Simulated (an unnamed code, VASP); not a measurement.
Two plane-wave programs on TiCo3

```
Ti Co
1.0
     3.65911    0.07543   -0.00529
     0.07543    3.64565   -0.00241
    -0.00529   -0.00241    3.59967
Ti Co
1 3
Direct
  0.00760 0.97624 0.98078
  0.02986 0.49171 0.50333
  0.49017 0.02683 0.55252
  0.48901 0.56010 0.04953
```

Change from the starting cell: kmesh displaced: [1, 1, 1] Gamma-centred.

Alike in both runs: task single point; functional r2SCAN; k mesh 1 × 1 × 1; occupations gaussian, width 0.1 eV; collinear spin.

|  | VASP | unnamed code |
| --- | --- | --- |
| version | VASP 6.6.1 | unnamed code |
| potentials or method | VASP PAW PBE potentials, release 64 (Ti_sv, Co), cutoff 520 eV | scalar-relativistic, plane waves, PAW |
| valence electrons in the cell | 39 | 63 |

The unnamed code gave:

* gap on the k mesh at the Fermi level (eV): 0.85
* least direct gap on the mesh (eV): 0.85
* pressure (GPa): -7.8
* traceless stress, the component that is largest in VASP (GPa): -19.64
* rms of the force components (eV/Å): 0.642
* net moment per atom (μB): 1.25
* size of the moment on the site where the two differ most (μB): 1.30

Problem. Estimate VASP's values.

Solution. gap on the k mesh at the Fermi level (eV): 0.43; least direct gap on the mesh (eV): 0.43; pressure (GPa): -11.2; traceless stress, the component that is largest in VASP (GPa): -10.43; rms of the force components (eV/Å): 1.679; net moment per atom (μB): 0.75; size of the moment on the site where the two differ most (μB): 0.75.

The net moments are unlike, so the other rows may belong to different states. VASP's potentials were made for PBE, not for r2SCAN. Site moments also hang on the region over which each program counts them. Atom by atom the forces differ by 1.272 eV/Å (rms over components). VASP's potentials hold 39 valence electrons a cell and the unnamed code's 63, so a difference there can come from the potentials and not from the codes. The unnamed code's warnings: seeded moment not kept, stability check not made.

The k mesh is coarse, so the values compare programs but aren't converged.

How long it took:

- unnamed code: 26 s of wall time on 1 thread of a virtual AMD Turin (Zen 5), started by `dft run input.yaml --threads 1 --pin off --max-ram 2560MiB --backend cpu --events-out ev --progress --plain --runs-dir out`.

Each run was timed once on a shared host, so it is rough. A run may also have computed things that aren't shown. The unnamed code was a development build. These times show the scale of the cost.
